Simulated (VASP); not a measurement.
TiGe8Mo3: single point with PBE

TiGe8Mo3:

```xyz
12
Lattice="3.3353 0.0000 0.0000 0.0000 6.6962 0.0000 0.0000 0.0000 8.3674" Properties=species:S:1:pos:R:3 pbc="T T T"
Ti    1.6676    3.3481    4.1837
Ge    0.0000    5.0378    5.5433
Ge    1.6676    0.0000    1.3580
Ge    0.0000    1.6585    5.5433
Ge    1.6676    3.3481    1.3415
Ge    0.0000    5.0378    2.8241
Ge    1.6676    0.0000    7.0095
Ge    0.0000    1.6585    2.8241
Ge    1.6676    3.3481    7.0259
Mo    0.0000    5.0379    0.0000
Mo    1.6676    0.0000    4.1837
Mo    0.0000    1.6583    0.0000
```

```yaml
Program: VASP 6.6.1
Task: single point
Functional: PBE
Potentials_or_basis: VASP PAW PBE potentials, release 64 (Ti_sv, Ge_d, Mo_sv)
Cutoff: 520 eV
k_mesh: 6 × 4 × 4
Occupations: gaussian, width 0.2 eV
Spin: no spin polarisation
Dipole_correction: no
Further_INCAR_settings: ALGO = Normal; EDIFF = 1e-06; NBANDS = 95
```

- Pressure: 0.3 GPa
- Largest force: 0.046 eV/Å
- Band gap on the k mesh: zero (bands 83 and 84 overlap by 1.78 eV)

Forces in eV/Å, atoms in the order of the input:
```
Ti   0.000  0.000  0.000
Ge   0.000 -0.032  0.012
Ge   0.000  0.000  0.016
Ge   0.000  0.032  0.012
Ge   0.000  0.000  0.046
Ge   0.000 -0.032 -0.012
Ge   0.000  0.000 -0.016
Ge   0.000  0.032 -0.012
Ge   0.000  0.000 -0.046
Mo   0.000 -0.021  0.000
Mo   0.000  0.000  0.000
Mo   0.000  0.021  0.000
```

Stress tensor (GPa, compression positive):
```
 0.58  0.00  0.00
 0.00 -0.06  0.00
 0.00  0.00  0.45
```

Levels at points of the mesh, in eV from the Fermi level:
| k point | band 80 | band 81 | band 82 | band 83 | band 84 | band 85 | band 86 | band 87 |
| --- | --- | --- | --- | --- | --- | --- | --- | --- |
| (0.00, 0.00, 0.00) | -0.08 | -0.08 | 0.01 | 0.06 | 0.56 | 0.95 | 1.39 | 1.77 |
| (0.50, 0.00, 0.00) | -1.14 | -0.86 | -0.85 | -0.11 | 0.63 | 1.82 | 1.91 | 1.95 |
| (0.00, 0.50, 0.00) | -0.81 | -0.70 | -0.08 | 0.09 | 0.38 | 0.87 | 0.89 | 1.34 |
| (0.50, 0.50, 0.00) | -1.77 | -1.76 | -1.52 | -1.30 | -0.77 | 1.76 | 1.80 | 1.80 |
| (0.00, 0.00, 0.50) | -0.77 | 0.05 | 0.56 | 0.79 | 1.02 | 1.09 | 1.40 | 1.85 |
| (0.50, 0.00, 0.50) | -1.41 | -1.14 | -1.14 | -0.06 | 0.06 | 0.38 | 0.78 | 1.95 |
| (0.00, 0.50, 0.50) | -0.48 | -0.41 | -0.27 | 0.41 | 0.57 | 0.98 | 1.00 | 1.14 |
| (0.50, 0.50, 0.50) | -1.37 | -1.31 | -1.29 | -0.93 | -0.48 | 0.20 | 0.21 | 0.27 |

Wall time 21 min on 1 thread of Intel(R) Xeon(R) Processor (Emerald Rapids) (shared host), peak memory 0.61 GiB.
